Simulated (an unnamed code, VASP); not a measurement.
One calculation of Hg, two programs

```xyz
1
Lattice="1.6947 0.9784 2.1884 -1.6947 0.9784 2.1884 0.0000 -1.9569 2.1884" Properties=species:S:1:pos:R:3 pbc="T T T"
Hg    0.0000    0.0000    0.0000
```

Change from the starting cell: volume scaled by 0.94, crystal datasets.

Alike in both runs: task electric field gradients; functional LDA; k mesh 12 × 12 × 12; occupations fermi-dirac, width 0.03 eV; no spin polarisation.

|  | VASP | unnamed code |
| --- | --- | --- |
| version | VASP 6.6.1 | unnamed code |
| potentials or method | VASP PAW LDA potentials, release 64 (Hg), cutoff 400 eV | all-electron PAW with datasets made for the crystal, scalar-relativistic |

|  | VASP | unnamed code | unnamed code less VASP |
| --- | --- | --- | --- |
| pressure (GPa) | 2.6 | 1.8 | -0.83 |
| traceless stress, the component that is largest in VASP (GPa) | 0.62 | 0.23 | -0.383 |
| size of Vzz on the site where it differs most (V/Å²) | 172.0 | 136.3 | -35.68 |

LDA's correlation is that of Perdew and Zunger in VASP and of Perdew and Wang (1992) in the unnamed code. The unnamed code ran all-electron here, and VASP with PAW potentials.

Spin-orbit coupling is off throughout.

How long it took:

- unnamed code: 5.5 s of wall time on 1 thread of an Arm Neoverse V2, started by `dft run input.yaml --threads 1 --pin off --max-ram 3072MiB --backend cpu --events-out ev --progress --plain --runs-dir out`.

Each run was timed once on a shared host, so it is rough. A time includes anything else that the run computed. The unnamed code was a development build. These times show the scale of the cost.
